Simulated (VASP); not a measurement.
# AlP (F-43m) in VASP: notebook, part 2 of 3

VASP 6.6.1.

**4. Phonons, r2SCAN**

This run uses another cell than the first one, of 19.21 Å³/atom.

File INCAR:

```
ALGO = Normal ; EDIFF = 1E-8
ENCUT = 550 ; GGA_COMPAT = F
IBRION = 6 ; ISIF = 2
ISMEAR = 0 ; LASPH = T
LCHARG = T ; LMIXTAU = T
LREAL = F ; LWAVE = F
METAGGA = R2SCAN ; NBANDS = 11
NELM = 120 ; NFREE = 2
NSW = 1 ; POTIM = 0.015
PREC = Accurate ; SIGMA = 0.01
```

File KPOINTS:

```
k-points
0
Gamma
  8 8 8
```

File POSCAR:

```
AlP
1.0
    2.6784088043      2.6784088043      0.0000000000
   -2.6784088043      2.6784088043      0.0000000000
    0.0000000000      2.6784088043      2.6784088043
Al P
1 1
Direct
    0.0000000000      0.0000000000      0.0000000000
    0.7500000000      0.2500000000      0.5000000000
```

Potentials or basis: VASP PAW PBE potentials, release 64 (Al, P).

The run is started by

```console
> cat potpaw_PBE.64/Al/POTCAR potpaw_PBE.64/P/POTCAR > POTCAR
> mpirun -np 1 vasp_std > vasp.out
```

OUTCAR:

```text
EDIFF = 1E-8
   ENCUT = 550
   IBRION = 6
   ISIF = 2
   ISMEAR = 0
   LASPH = T
   LREAL = F
   METAGGA = R2SCAN
   NELM = 120
   NFREE = 2
   NSW = 1
   POTIM = 0.015
   PREC = Accurate

 ion  position               nearest neighbor table
   1  0.000  0.000  0.000-   2 2.32   2 2.32   2 2.32   2 2.32
   2  0.750  0.250  0.500-   1 2.32   1 2.32   1 2.32   1 2.32

  LATTYP: Found a face centered cubic cell.
 ALAT       =     5.3568176086

  Lattice vectors:

 A1 = (   0.0000000000,   2.6784088043,   2.6784088043)
 A2 = (   2.6784088043,   0.0000000000,   2.6784088043)
 A3 = (   2.6784088043,   2.6784088043,   0.0000000000)

Analysis of symmetry for initial positions (statically):
=====================================================================
 Subroutine PRICEL returns:
 Original cell was already a primitive cell.

[... 676 lines left out ...]
  Total        1.5929758      1.5969434      1.5969434      0.0000000     -0.1652727      0.0000000
  in kB       66.4139303     66.5793438     66.5793438      0.0000000     -6.8905061      0.0000000
  external PRESSURE =      66.5242060 kB  Pullay stress =       0.0000000 kB
[... 17 lines left out ...]
  FREE ENERGIE OF THE ION-ELECTRON SYSTEM (eV)
  ---------------------------------------------------
  free  energy   TOTEN  =       -17.1582305069 eV

  energy  without entropy=      -17.1582305069  energy(sigma->0) =      -17.15823051

 INTERNAL STRAIN TENSORS FROM DISPLACED ATOMS
 ============================================

 INTERNAL STRAIN TENSOR FOR ION    1 for displacements in x,y,z  (eV/Angst):
          X           Y           Z          XY          YZ          ZX
  --------------------------------------------------------------------------------
  x     0.00000     0.00000     0.00000    -0.00000   -10.95437    -0.00000
  y     0.00000    -0.00000     0.00000    -0.00000    -0.00000   -10.95437
  z     0.00000     0.00000     0.00000   -10.95437    -0.00000     0.00000

 INTERNAL STRAIN TENSOR FOR ION    2 for displacements in x,y,z  (eV/Angst):
          X           Y           Z          XY          YZ          ZX
  --------------------------------------------------------------------------------
  x     0.00000     0.00000     0.00000     0.00000    11.01746     0.00000
  y     0.00000     0.00000     0.00000     0.00000     0.00000    11.01746
  z     0.00000     0.00000     0.00000    11.01746     0.00000     0.00000

 Eigenvectors and eigenvalues of the dynamical matrix
 ----------------------------------------------------

   1 f  =   14.246923 THz    89.516059 2PiTHz  475.226207 cm-1    58.920514 meV
             X         Y         Z           dx          dy          dz
      0.000000  0.000000  0.000000     0.729329    0.000000   -0.000000
      1.339204  4.017613  1.339204    -0.684163   -0.000000    0.000000
[... 21 lines left out ...]
   6 f/i=    0.036096 THz     0.226800 2PiTHz    1.204044 cm-1     0.149282 meV
             X         Y         Z           dx          dy          dz
      0.000000  0.000000  0.000000    -0.000000    0.000000   -0.684163
      1.339204  4.017613  1.339204     0.000000    0.000000   -0.729329

 ELASTIC MODULI CONTR FROM IONIC RELAXATION (kBar)
 Direction    XX          YY          ZZ          XY          YZ          ZX
 --------------------------------------------------------------------------------
 XX          -0.0000     -0.0000      0.0000      0.0000      0.0000     -0.0000
 YY          -0.0000     -0.0000     -0.0000      0.0000      0.0000     -0.0000
 ZZ           0.0000     -0.0000     -0.0000      0.0000      0.0000     -0.0000
 XY           0.0000      0.0000      0.0000   -420.0188     -0.0000      0.0000
 YZ           0.0000      0.0000      0.0000     -0.0000   -420.0188     -0.0000
 ZX          -0.0000     -0.0000     -0.0000      0.0000     -0.0000   -420.0188
 --------------------------------------------------------------------------------
```

Wall time 10 min (1 thread of Intel Xeon 6975P-C (Granite Rapids), shared host); peak memory 0.21 GiB.

What came out:

```
Highest phonon frequency at Γ, LO-TO splitting left out : 475 cm⁻¹
```

Phonon frequencies in cm⁻¹ (negative: imaginary):
```
              q point           frequencies
(0.000, 0.000, 0.000)  -1 -1 -1 475 475 475
```

Caveat: the cell stands under pressure or tension, which shifts response properties; the PAW data sets were made with another functional, which shifts forces and pressure a little.

**5. Phonons, r2SCAN**

This run uses another cell than the first one, of 19.73 Å³/atom.

File INCAR:

```
PREC = Accurate ; ENCUT = 550
EDIFF = 1E-8 ; ISMEAR = 0
SIGMA = 0.01 ; LREAL = F
LASPH = T ; NELM = 120
ALGO = Normal ; ISIF = 2
LWAVE = F ; LCHARG = F
METAGGA = R2SCAN ; LMIXTAU = T
NBANDS = 11 ; IBRION = 6
NFREE = 2 ; POTIM = 0.015
NSW = 1 ; GGA_COMPAT = F
```

File KPOINTS:

```
regular mesh
0
Gamma
  8 8 8
```

File POSCAR:

```
AlP
1.0
    2.7021207219      2.7021207219      0.0000000000
   -2.7021207219      2.7021207219      0.0000000000
    0.0000000000      2.7021207219      2.7021207219
Al P
1 1
Direct
    0.0000000000      0.0000000000      0.0000000000
    0.7500000000      0.2500000000      0.5000000000
```

Potentials or basis: VASP PAW PBE potentials, release 64 (Al, P).

The run is started by

```console
> cat potpaw_PBE.64/Al/POTCAR potpaw_PBE.64/P/POTCAR > POTCAR
> mpirun -np 1 vasp_std > vasp.out
```

OUTCAR:

```text
PREC = Accurate
   ENCUT = 550
   EDIFF = 1E-8
   ISMEAR = 0
   LREAL = F
   LASPH = T
   NELM = 120
   ISIF = 2
   METAGGA = R2SCAN
   IBRION = 6
   NFREE = 2
   POTIM = 0.015
   NSW = 1

 ion  position               nearest neighbor table
   1  0.000  0.000  0.000-   2 2.34   2 2.34   2 2.34   2 2.34
   2  0.750  0.250  0.500-   1 2.34   1 2.34   1 2.34   1 2.34

  LATTYP: Found a face centered cubic cell.
 ALAT       =     5.4042414438

  Lattice vectors:

 A1 = (   0.0000000000,   2.7021207219,   2.7021207219)
 A2 = (   2.7021207219,   0.0000000000,   2.7021207219)
 A3 = (   2.7021207219,   2.7021207219,   0.0000000000)

Analysis of symmetry for initial positions (statically):
=====================================================================
 Subroutine PRICEL returns:
 Original cell was already a primitive cell.

 Routine SETGRP: Setting up the symmetry group for a
 face centered cubic supercell.

 Subroutine GETGRP returns: Found 24 space group operations
 (whereof 24 operations were pure point group operations)
 out of a pool of 48 trial point group operations.

The static configuration has the point symmetry T_d .

Analysis of symmetry for dynamics (positions and initial velocities):
=====================================================================
 Subroutine PRICEL returns:
 Original cell was already a primitive cell.

 Routine SETGRP: Setting up the symmetry group for a
 face centered cubic supercell.

 Subroutine GETGRP returns: Found 24 space group operations
 (whereof 24 operations were pure point group operations)
 out of a pool of 48 trial point group operations.

The dynamic configuration has the point symmetry T_d .

 Subroutine INISYM returns: Found 24 space group operations
 (whereof 24 operations are pure point group operations),
 and found     1 'primitive' translations

----------------------------------------------------------------------------------------

                                     Primitive cell

  volume of cell :      39.4588

  direct lattice vectors                    reciprocal lattice vectors
     2.702120722  2.702120722  0.000000000     0.185039845  0.185039845 -0.185039845
    -2.702120722  2.702120722  0.000000000    -0.185039845  0.185039845 -0.185039845
     0.000000000  2.702120722  2.702120722     0.000000000  0.000000000  0.370079690

  length of vectors
     3.821375772  3.821375772  3.821375772     0.320498413  0.320498413  0.370079690

  position of ions in fractional coordinates (direct lattice)
     0.000000000  0.000000000  0.000000000
     0.750000000  0.250000000  0.500000000

  ion indices of the primitive-cell ions
   primitive index   ion index
                 1           1
                 2           2

----------------------------------------------------------------------------------------

 KPOINTS: regular mesh

Automatic generation of k-mesh.
[... 101 lines left out ...]
  volume of cell :       39.46
 maximum number of plane-waves:      1174
 NGX is ok and might be reduce to    30

--------------------------------------- Ionic step        1  -------------------------------------------

 number of electron       7.9999999 magnetization

 Free energy of the ion-electron system (eV)
  ---------------------------------------------------
  ext. energy  EPLUGINS =         0.00000000
  ---------------------------------------------------
  free energy    TOTEN  =       -17.19266591 eV

  energy without entropy =      -17.19266591  energy(sigma->0) =      -17.19266591

------------------------ aborting loop because EDIFF is reached ----------------------------------------

  FORCE on cell =-STRESS in cart. coord.  units (eV):
  Direction    XX          YY          ZZ          XY          YZ          ZX
  --------------------------------------------------------------------------------------
  -------------------------------------------------------------------------------------
  Total        0.9113836      0.9113836      0.9113836      0.0000000      0.0000000     -0.0000000
  in kB       37.0056071     37.0056071     37.0056071      0.0000000      0.0000000     -0.0000000
  external PRESSURE =      37.0056071 kB  Pullay stress =       0.0000000 kB
[... 131 lines left out ...]
--------------------------------------- Ionic step        5  -------------------------------------------

 number of electron       8.0000000 magnetization

 Free energy of the ion-electron system (eV)
  ---------------------------------------------------
  ext. energy  EPLUGINS =         0.00000000
  ---------------------------------------------------
  free energy    TOTEN  =       -17.19139907 eV

  energy without entropy =      -17.19139907  energy(sigma->0) =      -17.19139907

 E-fermi :   4.7872     XC(G=0):  -9.7534

 val. band max:        4.7372920189   @ k =   0.0000   0.0000   0.0000
 cond. band min:       6.5436209451   @ k =   0.5000   0.5000   0.0000
 fundamental gap:      1.8063289262
 Fermi energy:         4.7871889773

 k-point     1 :       0.0000    0.0000    0.0000
  band No.  band energies     occupation
      1      -7.4799      2.00000
      2       4.6488      2.00000
      3       4.6937      2.00000
      4       4.7373      2.00000
      5       8.9818      0.00000
      6       9.7006      0.00000
      7       9.7156      0.00000
      8       9.7320      0.00000
      9      14.0374      0.00000
     10      14.0388      0.00000
     11      16.1369      0.00000
[... 309 lines left out ...]
 k-point    24 :       0.5000    0.2500    0.1250
  band No.  band energies     occupation
      1      -5.3103      2.00000
      2      -0.7404      2.00000
      3       1.9699      2.00000
      4       3.1388      2.00000
      5       9.0991      0.00000
      6       9.7668      0.00000
      7      12.2219      0.00000
      8      13.0882      0.00000
      9      14.5287      0.00000
     10      17.0802      0.00000
     11      18.4972      0.00000

 [... further k-points ...]
[... 5 lines left out ...]
  --------------------------------------------------------------------------------------
  -------------------------------------------------------------------------------------
  Total        0.9111744      0.9147396      0.9147396      0.0000000     -0.1465893      0.0000000
  in kB       36.9971153     37.1418739     37.1418739      0.0000000     -5.9520780      0.0000000
  external PRESSURE =      37.0936210 kB  Pullay stress =       0.0000000 kB
[... 17 lines left out ...]
  FREE ENERGIE OF THE ION-ELECTRON SYSTEM (eV)
  ---------------------------------------------------
  free  energy   TOTEN  =       -17.1913990653 eV

  energy  without entropy=      -17.1913990653  energy(sigma->0) =      -17.19139907

 INTERNAL STRAIN TENSORS FROM DISPLACED ATOMS
 ============================================

 INTERNAL STRAIN TENSOR FOR ION    1 for displacements in x,y,z  (eV/Angst):
          X           Y           Z          XY          YZ          ZX
  --------------------------------------------------------------------------------
  x     0.00000     0.00000     0.00000     0.00000    -9.71292     0.00000
  y     0.00000    -0.00000     0.00000     0.00000    -0.00000    -9.71292
  z     0.00000     0.00000     0.00000    -9.71292     0.00000    -0.00000

 INTERNAL STRAIN TENSOR FOR ION    2 for displacements in x,y,z  (eV/Angst):
          X           Y           Z          XY          YZ          ZX
  --------------------------------------------------------------------------------
  x     0.00000    -0.00000    -0.00000     0.00000     9.77229    -0.00000
  y     0.00000     0.00000     0.00000    -0.00000     0.00000     9.77229
  z    -0.00000    -0.00000     0.00000     9.77229    -0.00000     0.00000

 Eigenvectors and eigenvalues of the dynamical matrix
 ----------------------------------------------------

   1 f  =   13.801296 THz    86.716102 2PiTHz  460.361689 cm-1    57.077549 meV
             X         Y         Z           dx          dy          dz
      0.000000  0.000000  0.000000    -0.000000    0.729252   -0.000000
      1.351060  4.053181  1.351060    -0.000000   -0.684246    0.000000
[... 21 lines left out ...]
   6 f/i=    0.036534 THz     0.229548 2PiTHz    1.218634 cm-1     0.151091 meV
             X         Y         Z           dx          dy          dz
      0.000000  0.000000  0.000000     0.000000   -0.000000   -0.684246
      1.351060  4.053181  1.351060    -0.000000    0.000000   -0.729252

 ELASTIC MODULI CONTR FROM IONIC RELAXATION (kBar)
 Direction    XX          YY          ZZ          XY          YZ          ZX
 --------------------------------------------------------------------------------
 XX          -0.0000     -0.0000     -0.0000      0.0000      0.0000     -0.0000
 YY          -0.0000     -0.0000     -0.0000      0.0000      0.0000     -0.0000
 ZZ          -0.0000     -0.0000     -0.0000      0.0000      0.0000     -0.0000
 XY           0.0000      0.0000      0.0000   -342.8144      0.0000      0.0000
 YZ           0.0000      0.0000      0.0000      0.0000   -342.8144      0.0000
 ZX          -0.0000     -0.0000     -0.0000      0.0000      0.0000   -342.8144
 --------------------------------------------------------------------------------
```

Wall time 9.8 min (1 thread of Intel Xeon 6975P-C (Granite Rapids), shared host); peak memory 0.22 GiB.

What came out:

| Property | Result |
| --- | --- |
| Highest phonon frequency at Γ, LO-TO splitting left out | 460 cm⁻¹ |

Phonon frequencies in cm⁻¹ (negative: imaginary):
| q point | frequencies |
| --- | --- |
| (0.000, 0.000, 0.000) | -1 -1 -1 460 460 460 |

Caveat: the cell stands under pressure or tension, which shifts response properties; the PAW data sets were made with another functional, which shifts forces and pressure a little.

[end of part 2 of 3]
